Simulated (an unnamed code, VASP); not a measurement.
**ZrSe2: VASP beside the unnamed code**

```xyz
3
Lattice="3.7980 0.0000 0.0000 -1.8990 3.2892 0.0000 0.0000 0.0000 6.1920" Properties=species:S:1:pos:R:3 pbc="T T T"
Zr    0.0000    0.0000    0.0000
Se    0.0000    2.1928    1.5480
Se    1.8990    1.0964    4.6440
```

Alike in both runs: task relaxation of cell and atoms; functional r2SCAN; k mesh 12 × 12 × 4; occupations fermi-dirac, width 0.02 eV; no spin polarisation.

|  | VASP | unnamed code |
| --- | --- | --- |
| version | VASP 6.6.1 | unnamed code |
| potentials or method | VASP PAW PBE potentials, release 64 (Zr_sv, Se) | PAW plane waves |
| plane-wave cutoff (eV) | 550 | 500 |
| valence electrons in the cell | 24 | 44 |

```csv
,VASP,unnamed code,unnamed code less VASP
"gap on the k mesh at the Fermi level, each at its own relaxed structure (eV)",0.76,0.76,+0.004
relaxed volume (Å³/atom),26.87,26.81,-0.053
relaxed length of the cell vector where the two differ most in proportion (Å),6.418,6.401,-0.0167
```

VASP's potentials were made for PBE, not for r2SCAN. VASP's potentials hold 24 valence electrons a cell and the unnamed code's 44, so a difference there can come from the potentials and not from the codes.

Cost of the runs:

|  | VASP | unnamed code |
| --- | --- | --- |
| wall time | not given | 39 s |
| run on | 1 core | 2 threads |
| processor | Intel Xeon Platinum 8175M (Skylake/Cascade Lake) | Intel Xeon Platinum 8488C (Sapphire Rapids) |
| launch command | `mpirun -np 1 vasp_std > vasp.out` | `dft run input.yaml --threads 2 --pin off --max-ram 5632MiB --backend cpu --events-out ev --progress --plain --runs-dir out` |

Each time is that of a single run on a shared host, so it is rough. The unnamed code's time covers its whole relaxation, of 6 steps. The unnamed code was a development build. These times show the scale of the cost.
